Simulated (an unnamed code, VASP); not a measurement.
**One calculation of Al3NiPd2, two programs**

```
Al Ni Pd
1.0
     4.27108    0.00000    0.00000
    -2.13554    3.69886    0.00000
     0.00000    0.00000    5.24303
Al Ni Pd
3 1 2
Cartesian
  2.1355 1.2330 4.4259
  0.0000 2.4659 0.8171
  0.0000 0.0000 2.6215
  0.0000 0.0000 0.0000
  0.0000 2.4659 3.5000
  2.1355 1.2330 1.7430
```

Alike in both runs: functional PBE; k mesh 12 × 12 × 8; occupations gaussian, width 0.1 eV; no spin polarisation.

The unnamed code relaxed the structure, and its values are those at the end. VASP's run is a single point on that final structure, the one shown.

```csv
,VASP,unnamed code
version,VASP 6.6.1,unnamed code
potentials or method,"VASP PAW PBE potentials, release 64 (Al, Ni, Pd), cutoff 520 eV","scalar-relativistic, plane waves, PAW"
valence electrons in the cell,39,63
```

|  | VASP | unnamed code | unnamed code less VASP |
| --- | --- | --- | --- |
| gap on the k mesh at the Fermi level (eV) | none | none | - |
| pressure (GPa) | 0.0 | 0.0 | +0.03 |

A gap of «none» marks a metal or a gap that the smearing closes. VASP's potentials hold 39 valence electrons a cell and the unnamed code's 63, so a difference there can come from the potentials and not from the codes.

Run times:

|  | unnamed code | VASP |
| --- | --- | --- |
| wall time | 56 s | not given |
| run on | 1 thread | 1 core |
| processor | Intel Xeon 6975P-C (Granite Rapids) | Intel Xeon Platinum 8488C (Sapphire Rapids) |
| launch command | `dft run input.yaml --threads 1 --pin off --max-ram 2560MiB --backend cpu --events-out ev --progress --plain --runs-dir out` | `mpirun -np 1 vasp_std > vasp.out` |

Each time is that of a single run on a shared host, so it is rough. The unnamed code's time covers its whole relaxation, of 5 steps. The unnamed code was a development build.
